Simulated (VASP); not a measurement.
Runs of VASP 6.6.1 on Rh. The structure is that of space group Fm-3m (No. 225), or close to it. The cells are those of the table. 

| task | cell | gap on the mesh (eV) | pressure (GPa) |
| --- | --- | --- | --- |
| single point | a = 2.624 Å, angles 60.0°, 1 atom | none | 31.1 |
| single point | a = 2.681 Å, angles 60.0°, 1 atom | none | (a) |
| single point | a = 2.653 Å, angles 60.0°, 1 atom | none | 18.8 |
| single point | a = 2.761 Å, angles 60.0°, 1 atom | none | -12.8 |
| relaxation of cell and atoms | relaxed from a = 2.719 Å, angles 60.0°, 1 atom | none | 0.0 |

Alike in all rows: level PBE; potentials or basis VASP PAW PBE potentials, release 64 (Rh_pv); no spin polarisation; k mesh 18 × 18 × 18; cutoff (eV) 500; smearing gaussian 0.1 eV.

Task: Fill in the values left out.

Result: (a) 8.6.

Caveats: the cell stands under pressure (at least some runs); the cell stands under tension (at least some runs).

A k mesh can miss the band edges, and the runs leave out spin-orbit coupling on Rh.

A gap of «none» marks levels without a gap at the run's occupations.

Wall time of the runs: PBE single point (4 runs), 11 to 27 s each; PBE cell relaxation, 50 s. They ran on one MPI rank of Intel Xeon (Emerald Rapids) or Intel Xeon 8481C. Launch command: `mpirun -np 1 vasp_std > vasp.out`. Each time covers all that its run computed. The hosts were shared with other jobs, which can slow a run.
